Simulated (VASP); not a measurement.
Write the native input for VASP 6.6.1 that does the following.

```yaml
Task: single point
Functional: r2SCAN
Potentials_or_basis: VASP PAW PBE potentials, release 64 (Hg, Te)
Cutoff: 550 eV
k_mesh: 6 × 6 × 4
Occupations: gaussian, width 0.05 eV
Spin: no spin polarisation
Dipole_correction: no
Further_INCAR_settings: ALGO = Normal; EDIFF = 1e-06; NBANDS = 36
```

The system is HgTe.

```xyz
6
Lattice="4.9358 0.0000 0.0000 -2.4679 4.2745 0.0000 0.0000 0.0000 9.3163" Properties=species:S:1:pos:R:3 pbc="T T T"
Hg    1.7047    2.9527    0.0000
Hg    1.5263    0.0000    6.2108
Hg   -0.7632    1.3218    3.1054
Te    1.2618    2.1856    4.6581
Te    2.4121    0.0000    1.5527
Te   -1.2060    2.0889    7.7635
```

This cell differs from its parent crystal: ratio of the length along z to the lengths across it x 0.85, volume and fractional coordinates fixed.

The input as run:

POSCAR

```
HgTe
1.0
    4.9357676072      0.0000000000      0.0000000000
   -2.4678838036      4.2745001350      0.0000000000
    0.0000000000      0.0000000000      9.3162514523
Hg Te
3 3
Direct
    0.6907653945      0.6907653945      0.0000000000
    0.3092346055      0.0000000000      0.6666666667
    0.0000000000      0.3092346055      0.3333333333
    0.5113083871      0.5113083871      0.5000000000
    0.4886916129      0.0000000000      0.1666666667
    0.0000000000      0.4886916129      0.8333333333
```

INCAR.step1

```
  PREC = Accurate
  ENCUT = 550
  ISMEAR = 0
  SIGMA = 0.05
  LREAL = False
  LASPH = True
  NELM = 120
  NBANDS = 36
  GGA = PE
  ALGO = Normal
  EDIFF = 1E-5
  LWAVE = True
  LCHARG = False
  GGA_COMPAT = False
```

INCAR.step2

```
  PREC = Accurate
  ENCUT = 550
  EDIFF = 1E-6
  ISMEAR = 0
  SIGMA = 0.05
  LREAL = False
  LASPH = True
  NELM = 120
  ALGO = Normal
  ISIF = 2
  LWAVE = False
  LCHARG = False
  METAGGA = R2SCAN
  LMIXTAU = True
  NBANDS = 36
  ISTART = 1
  GGA_COMPAT = False
```

KPOINTS

```
Automatic mesh
0
Gamma
  6 6 4
```

Potentials or basis: VASP PAW PBE potentials, release 64 (Hg, Te).

Command:

```sh
$ cat potpaw_PBE.64/Hg/POTCAR potpaw_PBE.64/Te/POTCAR > POTCAR
$ cp INCAR.step1 INCAR
$ mpirun -np 1 vasp_std > vasp.out
$ cp INCAR.step2 INCAR
$ mpirun -np 1 vasp_std > vasp.out
```

It gave:

```json
{"Pressure": "0.9 GPa", "Largest force": "0.014 eV/Å", "Band gap on the k mesh": "0.94 eV"}
```

Caveat: the PAW data sets were made with another functional, which shifts forces and pressure a little; spin-orbit coupling is left out, which moves the levels of the heavy elements.

Wall time 18 min on 1 thread of Oxide Virtual Turin-like Processor, on a shared host, peak memory 0.43 GiB.
